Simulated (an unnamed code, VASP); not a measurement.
Given: the input of a run of VASP 6.6.1 on YN.

File INCAR:

```
SYSTEM = YN
ALGO     = Normal         ! electronic algorithm
EDIFF    = 1E-6           ! SCF threshold, eV
ENCUT    = 600            ! plane-wave cutoff, eV
GGA      = PE             ! functional
GGA_COMPAT= .False.      
ISIF     = 2              ! what is computed and relaxed
ISMEAR   = 0              ! smearing method
LASPH    = .True.         ! aspherical terms in the spheres
LCHARG   = .True.         ! write CHGCAR
LELF     = .True.         ! ELF
LREAL    = .False.        ! projectors in reciprocal space
LVHAR    = .True.       
LWAVE    = .False.        ! write WAVECAR
NBANDS   = 15             ! bands
NELM     = 120            ! most SCF steps
PREC     = Accurate       ! precision mode
SIGMA    = 0.016          ! smearing width, eV
```

File KPOINTS:

```
k-points
0
Gamma
  9 9 9
  0 0 0
```

Contents of POSCAR:

```
YN
1.0
    0.0000000000      2.4385000000      2.4385000000
    2.4385000000      0.0000000000      2.4385000000
    2.4385000000      2.4385000000      0.0000000000
Y N
1 1
Direct
    0.0000000000      0.0000000000      0.0000000000
    0.5000000000      0.5000000000      0.5000000000
```

Potentials or basis: VASP PAW PBE potentials, release 64 (Y_sv, N).

Command:

```bash
$ cat potpaw_PBE.64/Y_sv/POTCAR potpaw_PBE.64/N/POTCAR > POTCAR
$ mpirun -np 1 vasp_std > vasp.out
```

Task: Translate it to the unnamed code. Potentials there: unnamed-code PAW.

Result: As run (the cutoff follows the program's own potentials):

The input input.yaml:

```yaml
crystal:
  lattice:
    - [0.0, 2.4385, 2.4385]
    - [2.4385, 0.0, 2.4385]
    - [2.4385, 2.4385, 0.0]
  atoms:
    - { symbol: "Y", position: [0.0, 0.0, 0.0] }
    - { symbol: "N", position: [0.5, 0.5, 0.5] }
hamiltonian:
  xc: pbe
  pseudopotentials: { kind: paw }
kpoints:
  mp_grid: { grid: [9, 9, 9] }
scf:
  occupations: { method: gaussian, width: 0.016 }
output:
  forces: true
  stress: true
  eigenvalues: true
```

Potentials or basis: unnamed-code PAW.

The run is started by

```console
$ dft run input.yaml --threads 2 --pin off --max-ram 5632MiB --backend cpu --events-out ev --progress --plain --runs-dir out
```

Both were run:

|  | VASP | unnamed code | unnamed code less VASP |
| --- | --- | --- | --- |
| gap on the k mesh at the Fermi level (eV) | 0.23 | 0.24 | +0.003 |
| least direct gap on the mesh (eV) | 0.64 | 0.64 | +0.004 |
| pressure (GPa) | 2.7 | 3.0 | +0.26 |

With one functional, cell and mesh, what is left measures potentials, basis and numerics.

Noted on the unnamed code's run: odd divisions of the mesh miss points on the zone boundary, where band edges often lie, so the gap on the mesh can be too wide.

How long it took:

- unnamed code: 0.46 s of wall time on 2 threads of an Arm Neoverse V2, started by `dft run input.yaml --threads 2 --pin off --max-ram 5632MiB --backend cpu --events-out ev --progress --plain --runs-dir out`.

Each time is that of a single run on a host shared with other jobs, which can slow it. A time includes anything else that the run computed. The unnamed code was a development build. These times show the scale of the cost.
